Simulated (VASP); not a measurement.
A run of VASP 6.6.1:

Contents of INCAR:

```
SYSTEM = Cr
  PREC = Accurate
  ENCUT = 520
  EDIFF = 1E-6
  ISMEAR = -1
  SIGMA = 0.05
  LREAL = .False.
  LASPH = .True.
  NELM = 150
  ALGO = Normal
  ISIF = 2
  LWAVE = .False.
  LCHARG = .False.
  ISPIN = 2
  MAGMOM = 3 -3 3 -3
  LORBIT = 11
  LMAXMIX = 4
  GGA = PE
  NBANDS = 36
```

The input KPOINTS:

```
regular mesh
0
Gamma
  7 10 7
  0 0 0
```

File POSCAR:

```
Cr
1.0
    0.0000000000      2.9688993551      2.9688993551
    2.9688993551      0.0000000000      0.0000000000
    0.0000000000      2.9688993551     -2.9688993551
Cr
4
Direct
    0.0000000000      0.0000000000      0.0000000000
    0.5000000000      0.0000000000      0.5000000000
    0.5000000000      0.5000000000      0.0000000000
    0.0000000000      0.5000000000      0.5000000000
```

Potentials or basis: VASP PAW PBE potentials, release 64 (Cr_pv).

Launch:

```console
$ cat potpaw_PBE.64/Cr_pv/POTCAR > POTCAR
$ mpirun -np 1 vasp_std > vasp.out
```

Hardware: 1 thread of Intel(R) Xeon(R) Platinum 8259CL CPU @ 2.50GHz (Skylake/Cascade Lake), on a shared host.

Q: Estimate the wall time of this run.

A: It took 6.1 min on 1 thread of Intel(R) Xeon(R) Platinum 8259CL CPU @ 2.50GHz (Skylake/Cascade Lake) (shared host), peak memory 0.34 GiB. Counts: scf iterations 18, k points 96.
